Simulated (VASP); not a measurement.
# Si3Ge3N8 (Pm) in VASP: single point with PBE

Aim: the single point of Si3Ge3N8 with PBE.

Everything below comes from runs of VASP 6.6.1. Logs are shortened: lines on timing, memory, paths and dates and some standing lists are left out, and cuts for length are marked.

## (1) The cell of the first run

It takes space group Pm (No. 6, monoclinic). The conventional cell has a = 7.809 Å, b = 2.992 Å, c = 7.835 Å, α = 90.00°, β = 119.88°, γ = 90.00°. Si (site symmetry m) has 4 N at 1.74 to 1.78 Å within 2.3 Å. Si (site symmetry m) has 4 N at 1.74 to 1.77 Å within 2.3 Å. Within 2.3 Å of Si (site symmetry m) lie 4 N at 1.73 to 1.78 Å. Ge (site symmetry m) has 4 N at 1.80 to 1.85 Å within 2.4 Å. Within 2.4 Å of Ge (site symmetry m) lie 4 N at 1.81 to 1.83 Å. Ge (site symmetry m) has 4 N at 1.80 to 1.82 Å within 2.4 Å. N (site symmetry m) has 1 Si at 1.74 Å and 2 Ge at 1.82 to 1.83 Å within 2.3 Å. N (site symmetry m) has 2 Si at 1.74 Å and 1 Ge at 1.82 Å within 2.3 Å.

## (2) Single point, PBE

INCAR reads:

```
SYSTEM = Si3Ge3N8
PREC = Accurate
ENCUT = 520
EDIFF = 1E-7
ISMEAR = -1
SIGMA = 0.02
LREAL = .FALSE.
LASPH = .TRUE.
NELM = 60
ALGO = Normal
ISIF = 2
LWAVE = .FALSE.
LCHARG = .TRUE.
GGA = PE
LELF = .TRUE.
LVHAR = .TRUE.
NBANDS = 60
```

KPOINTS reads:

```
regular mesh
0
G
  4 8 4
  0 0 0
```

POSCAR reads:

```
Si3Ge3N8
1.0
    7.8362913329      0.0000000000      0.0149369467
    0.0000000000      2.9924982283      0.0000000000
   -3.9052126996      0.0000000000      6.7621360197
Si Ge N
3 3 8
Direct
    0.5975010273      0.5000000000      0.8272744092
    0.8223857321      0.0000000000      0.2291591310
    0.7649040643      0.0000000000      0.5943629189
    0.2280508876      0.5000000000      0.4044053906
    0.1698646462      0.5000000000      0.7652074537
    0.4135750692      0.0000000000      0.1759838688
    0.3430117398      0.5000000000      0.6730826269
    0.6785707843      0.0000000000      0.3417842442
    0.6976291967      0.5000000000      0.6683609850
    0.6722934286      0.0000000000      0.9692930239
    0.0183161112      0.0000000000      0.6992434512
    0.9576315409      0.5000000000      0.2953851440
    0.2982476888      0.0000000000      0.3272633251
    0.3380180831      0.5000000000      0.0291940275
```

Potentials or basis: VASP PAW PBE potentials, release 64 (Si, Ge_d, N).

Launch:

```console
cat potpaw_PBE.64/Si/POTCAR potpaw_PBE.64/Ge_d/POTCAR potpaw_PBE.64/N/POTCAR > POTCAR
mpirun -np 1 vasp_std > vasp.out
```

OUTCAR:

```text
SYSTEM = Si3Ge3N8
   PREC = Accurate
   ENCUT = 520
   EDIFF = 1E-7
   ISMEAR = -1
   LREAL = .FALSE.
   LASPH = .TRUE.
   NELM = 60
   ISIF = 2
   GGA = PE

 ion  position               nearest neighbor table
   1  0.598  0.500  0.827-   7 1.74   9 1.77  10 1.78  10 1.78   3 3.11   3 3.11   2 3.11   2 3.11

   2  0.822  0.000  0.229-   8 1.74  12 1.76  12 1.76  10 1.77   6 3.02   3 3.10   1 3.11   1 3.11

   3  0.765  0.000  0.594-  11 1.73   8 1.74   9 1.78   9 1.78   2 3.10   1 3.11   1 3.11
   4  0.228  0.500  0.404-  13 1.80  13 1.80   7 1.82  12 1.85
   5  0.170  0.500  0.765-  14 1.81  11 1.82  11 1.82   7 1.83
   6  0.414  0.000  0.176-  14 1.80  14 1.80  13 1.81   8 1.82   2 3.02
   7  0.343  0.500  0.673-   1 1.74   4 1.82   5 1.83
   8  0.679  0.000  0.342-   3 1.74   2 1.74   6 1.82
   9  0.698  0.500  0.668-   1 1.77   3 1.78   3 1.78
  10  0.672  0.000  0.969-   2 1.77   1 1.78   1 1.78
  11  0.018  0.000  0.699-   3 1.73   5 1.82   5 1.82
  12  0.958  0.500  0.295-   2 1.76   2 1.76   4 1.85
  13  0.298  0.000  0.327-   4 1.80   4 1.80   6 1.81
  14  0.338  0.500  0.029-   6 1.80   6 1.80   5 1.81

  LATTYP: Found a simple monoclinic cell.
 ALAT       =     7.8087879839
 B/A-ratio  =     0.3832218565
 C/A-ratio  =     1.0033148260
 COS(beta)  =    -0.4981389419

  Lattice vectors:

 A1 = (  -3.9052126996,   0.0000000000,   6.7621360197)
 A2 = (   0.0000000000,   2.9924982283,   0.0000000000)
 A3 = (  -3.9310786333,   0.0000000000,  -6.7770729664)

Analysis of symmetry for initial positions (statically):
=====================================================================
 Subroutine PRICEL returns:
 Original cell was already a primitive cell.

 Routine SETGRP: Setting up the symmetry group for a
 simple monoclinic supercell.

 Subroutine GETGRP returns: Found  2 space group operations
 (whereof  2 operations were pure point group operations)
 out of a pool of  4 trial point group operations.

The static configuration has the point symmetry C_1h.

Analysis of symmetry for dynamics (positions and initial velocities):
=====================================================================
 Subroutine PRICEL returns:
 Original cell was already a primitive cell.

 Routine SETGRP: Setting up the symmetry group for a
 simple monoclinic supercell.

 Subroutine GETGRP returns: Found  2 space group operations
 (whereof  2 operations were pure point group operations)
 out of a pool of  4 trial point group operations.

The dynamic configuration has the point symmetry C_1h.

 Subroutine INISYM returns: Found  2 space group operations
 (whereof  2 operations are pure point group operations),
 and found     1 'primitive' translations

----------------------------------------------------------------------------------------

                                     Primitive cell

  volume of cell :     158.7472

  direct lattice vectors                    reciprocal lattice vectors
     7.836291333  0.000000000  0.014936947     0.127471065  0.000000000  0.073616032
     0.000000000  2.992498228  0.000000000     0.000000000  0.334168953  0.000000000
    -3.905212700  0.000000000  6.762136020    -0.000281572  0.000000000  0.147719655

  length of vectors
     7.836305569  2.992498228  7.808787984     0.147201198  0.334168953  0.147719924

  position of ions in fractional coordinates (direct lattice)
     0.597501027  0.500000000  0.827274409
     0.822385732  0.000000000  0.229159131
     0.764904064  0.000000000  0.594362919
     0.228050888  0.500000000  0.404405391
     0.169864646  0.500000000  0.765207454
     0.413575069  0.000000000  0.175983869
     0.343011740  0.500000000  0.673082627
     0.678570784  0.000000000  0.341784244
     0.697629197  0.500000000  0.668360985
     0.672293429  0.000000000  0.969293024
     0.018316111  0.000000000  0.699243451
     0.957631541  0.500000000  0.295385144
     0.298247689  0.000000000  0.327263325
     0.338018083  0.500000000  0.029194027

  ion indices of the primitive-cell ions
   primitive index   ion index
                 1           1
                 2           2
                 3           3
                 4           4
                 5           5
                 6           6
                 7           7
                 8           8
                 9           9
                10          10
                11          11
                12          12
                13          13
                14          14

----------------------------------------------------------------------------------------

 KPOINTS: regular mesh

Automatic generation of k-mesh.
 Grid dimensions read from file:
 generate k-points for:    4    8    4

 Generating k-lattice:

  Cartesian coordinates                     Fractional coordinates (reciprocal lattice)
     0.031867766  0.000000000  0.018404008     0.250000000  0.000000000 -0.000000000
     0.000000000  0.041771119  0.000000000     0.000000000  0.125000000  0.000000000
    -0.000070393  0.000000000  0.036929914     0.000000000  0.000000000  0.250000000

  Length of vectors
     0.036800299  0.041771119  0.036929981

  Shift w.r.t. Gamma in fractional coordinates (k-lattice)
     0.000000000  0.000000000  0.000000000

 Subroutine IBZKPT returns following result:
 ===========================================

 Found     50 irreducible k-points:

 Following reciprocal coordinates:
            Coordinates               Weight
  0.000000  0.000000  0.000000      1.000000
  0.250000  0.000000  0.000000      2.000000
  0.500000  0.000000  0.000000      1.000000
  0.000000  0.125000  0.000000      2.000000
  0.250000  0.125000  0.000000      4.000000
  0.500000  0.125000  0.000000      2.000000
[... 16 lines left out ...]
 -0.250000  0.125000  0.250000      4.000000
  0.000000  0.250000  0.250000      4.000000
 [... further k-points ...]
   k-points           NKPTS =     50   k-points in BZ     NKDIM =     50   number of bands    NBANDS=     60
   number of dos      NEDOS =    301   number of ions     NIONS =     14
   total plane-waves  NPLWV =  86400
   dimension x,y,z NGX =    60 NGY =   24 NGZ =   60
   dimension x,y,z NGXF=   120 NGYF=   48 NGZF=  120
   ions per type =               3   3   8
   NGX,Y,Z   is equivalent  to a cutoff of  12.73, 13.33, 12.77 a.u.
   NGXF,Y,Z  is equivalent  to a cutoff of  25.46, 26.67, 25.55 a.u.
 SYSTEM =  Si3Ge3N8
   PREC   = accura    normal or accurate (medium, high low for compatibility)
   ISTART =      0    job   : 0-new  1-cont  2-samecut
   ICHARG =      2    charge: 1-file 2-atom 10-const
   ISPIN  =      1    spin polarized calculation?
   LNONCOLLINEAR =      F non collinear calculations
   LSORBIT =      F    spin-orbit coupling
   LASPH  =      T    aspherical Exc in radial PAW
   ENCUT  =  520.0 eV  38.22 Ry    6.18 a.u.  14.57  5.56 14.52*2*pi/ulx,y,z
   NELM   =     60;   NELMIN=  2; NELMDL= -5     # of ELM steps
   EDIFF  = 0.1E-06   stopping-criterion for ELM
   LREAL  =      F    real-space projection
   EDIFFG = 0.1E-05   stopping-criterion for IOM
   NSW    =      0    number of steps for IOM
   IBRION =     -1    ionic relax: 0-MD 1-quasi-New 2-CG
   NFREE  =      0    steps in history (QN), initial steepest desc. (CG)
   ISIF   =      2    stress and relaxation
   ISYM   =      2    0-nonsym 1-usesym 2-fastsym
   POTIM  = 0.5000    time-step for ionic-motion
   TEBEG  =    0.0;   TEEND  =   0.0 temperature during run
   PSTRESS=    0.0 pullay stress
   NELECT =      94.0000    total number of electrons
   NUPDOWN=      -1.0000    fix difference up-down
   EMIN   =  10.00;   EMAX   =-10.00  energy-range for DOS
   EFERMI =   0.00;   METHOD = LEGACY
   ISMEAR =    -1;   SIGMA  =   0.02  broadening in eV -4-tet -1-fermi 0-gaus
   EFERMI_NEDOS =   21; number of points for ismear=-14 and -15
   IALGO  =     38    algorithm
   IMIX   =      4    mixing-type and parameters
     AMIX     =   0.40;   BMIX     =  1.00
     AMIX_MAG =   1.60;   BMIX_MAG =  1.00
  volume/ion in A,a.u.               =      11.34        76.52
  Fermi-wavevector in a.u.,A,eV,Ry     =   1.374724  2.597851 25.713174  1.889865
  Thomas-Fermi vector in A             =   2.500124
   LORBIT       =      0    0 simple, 1 ext, 2 COOP (PROOUT), +10 PAW based schemes
   GGA     = PE    functional components
   LHFCALC =     F    Hartree Fock is set to
   AEXX    =    0.0000 exact exchange contribution
   IVDW    =     0    specifies the selected vdW correction
   LEPSILON=     F    determine dielectric tensor
   LRPA    =     F    only Hartree local field effects (RPA)
 non-spin polarized calculation
  energy-cutoff  :      520.00
  volume of cell :      158.75
 maximum number of plane-waves:      4325
 NGX is ok and might be reduce to    60
   NGX = 29   NGY = 11   NGZ = 29

 number of electron      94.0000003 magnetization

 Free energy of the ion-electron system (eV)
  ---------------------------------------------------
  ext. energy  EPLUGINS =         0.00000000
  ---------------------------------------------------
  free energy    TOTEN  =      -103.90947085 eV

  energy without entropy =     -103.90947085  energy(sigma->0) =     -103.90947085

 E-fermi :   6.3478     XC(G=0): -10.8573

 val. band max:        5.8778930797   @ k =   0.0000   0.1250   0.0000
 cond. band min:       9.2778998762   @ k =   0.0000   0.0000   0.0000
 fundamental gap:      3.4000067965
 Fermi energy:         6.3478373048

 k-point     1 :       0.0000    0.0000    0.0000
  band No.  band energies     occupation
      1     -18.5587      2.00000
      2     -18.5100      2.00000
      3     -18.4736      2.00000
      4     -18.4221      2.00000
      5     -18.3946      2.00000
      6     -18.3799      2.00000
[... 1477 lines left out ...]
     58      13.5501      0.00000
     59      13.9526      0.00000

 [... further k-points ...]

 [bands above 59 left out]

------------------------ aborting loop because EDIFF is reached ----------------------------------------

  FORCE on cell =-STRESS in cart. coord.  units (eV):
  Direction    XX          YY          ZZ          XY          YZ          ZX
  --------------------------------------------------------------------------------------
  -------------------------------------------------------------------------------------
  Total        5.4228213      5.7154646      5.3958958      0.0000000      0.0000000      0.0327194
  in kB       54.7305338     57.6840751     54.4587850      0.0000000      0.0000000      0.3302253
  external PRESSURE =      55.6244646 kB  Pullay stress =       0.0000000 kB

 VOLUME and BASIS-vectors are now :
 -----------------------------------------------------------------------------
  energy-cutoff  :      520.00
  volume of cell :      158.75
      direct lattice vectors                 reciprocal lattice vectors
     7.836291333  0.000000000  0.014936947     0.127471065  0.000000000  0.073616032
     0.000000000  2.992498228  0.000000000     0.000000000  0.334168953  0.000000000
    -3.905212700  0.000000000  6.762136020    -0.000281572  0.000000000  0.147719655

 POSITION                                       TOTAL-FORCE (eV/Angst)
 -----------------------------------------------------------------------------------
      1.45151      1.49625      5.60307        -0.014888      0.000000      0.054524
      5.54954      0.00000      1.56189         0.026943      0.000000      0.007931
      3.67290      0.00000      4.03059        -0.082434      0.000000      0.007207
      0.20778      1.49625      2.73805         0.018637      0.000000     -0.018090
     -1.65719      1.49625      5.17697        -0.037695      0.000000     -0.066200
      2.55364      0.00000      1.19620         0.017075      0.000000     -0.024816
      0.05941      1.49625      4.55660         0.081832      0.000000      0.066423
      3.98274      0.00000      2.32133         0.078915      0.000000      0.063218
      2.85673      1.49625      4.52997        -0.014050      0.000000      0.020167
      1.48299      0.00000      6.56453         0.023183      0.000000      0.023006
     -2.58716      0.00000      4.72865        -0.118901      0.000000     -0.039057
      6.35074      1.49625      2.01174        -0.051728      0.000000     -0.022078
      1.05912      0.00000      2.21745         0.038945      0.000000     -0.020577
      2.53480      1.49625      0.20246         0.034166      0.000000     -0.051658
 -----------------------------------------------------------------------------------
    total drift:                               -0.000233     -0.000000     -0.000046

  FREE ENERGIE OF THE ION-ELECTRON SYSTEM (eV)
  ---------------------------------------------------
  free  energy   TOTEN  =      -103.9094708518 eV

  energy  without entropy=     -103.9094708518  energy(sigma->0) =     -103.90947085
```

It took 17 min on 1 thread of Intel Xeon 8259CL, shared host; peak memory 0.5 GiB.

Results:

```
Free energy            : -103.9095 eV
Pressure               : 5.6 GPa
Largest force          : 0.125 eV/Å
Band gap on the k mesh : 3.40 eV (least direct gap 3.45 eV)
```

Forces on the atoms (eV/Å):
```
Si  -0.015  0.000  0.055
Si   0.027  0.000  0.008
Si  -0.082  0.000  0.007
Ge   0.019  0.000 -0.018
Ge  -0.038  0.000 -0.066
Ge   0.017  0.000 -0.025
N    0.082  0.000  0.066
N    0.079  0.000  0.063
N   -0.014  0.000  0.020
N    0.023  0.000  0.023
N   -0.119  0.000 -0.039
N   -0.052  0.000 -0.022
N    0.039  0.000 -0.021
N    0.034  0.000 -0.052
```

Levels at points of the mesh, in eV from the valence-band top:
| k point | band 43 | band 44 | band 45 | band 46 | band 47 | band 48 | band 49 | band 50 | band 51 | band 52 |
| --- | --- | --- | --- | --- | --- | --- | --- | --- | --- | --- |
| (0.00, 0.00, 0.00) | -0.87 | -0.79 | -0.40 | -0.34 | -0.05 | 3.40 | 4.04 | 4.24 | 4.43 | 4.68 |
| (0.50, 0.00, 0.00) | -1.35 | -1.26 | -0.51 | -0.23 | -0.09 | 3.88 | 4.34 | 4.61 | 4.64 | 4.81 |
| (0.00, 0.50, 0.00) | -1.45 | -1.34 | -1.28 | -1.16 | -1.14 | 4.41 | 4.53 | 4.62 | 4.76 | 6.44 |
| (0.50, 0.50, 0.00) | -1.62 | -1.33 | -1.19 | -0.92 | -0.89 | 4.35 | 4.48 | 5.15 | 5.69 | 5.95 |
| (0.00, 0.00, 0.50) | -1.28 | -1.18 | -0.63 | -0.23 | -0.08 | 3.97 | 4.40 | 4.48 | 4.51 | 4.82 |
| (0.50, 0.00, 0.50) | -1.29 | -1.21 | -0.60 | -0.25 | -0.07 | 3.92 | 4.31 | 4.51 | 4.68 | 4.98 |
| (0.00, 0.50, 0.50) | -1.64 | -1.32 | -1.15 | -0.99 | -0.86 | 4.26 | 4.53 | 5.32 | 5.75 | 6.18 |
| (0.50, 0.50, 0.50) | -1.66 | -1.27 | -1.20 | -0.94 | -0.85 | 4.20 | 4.58 | 5.24 | 5.61 | 6.14 |

Caveat: the cell stands under pressure.
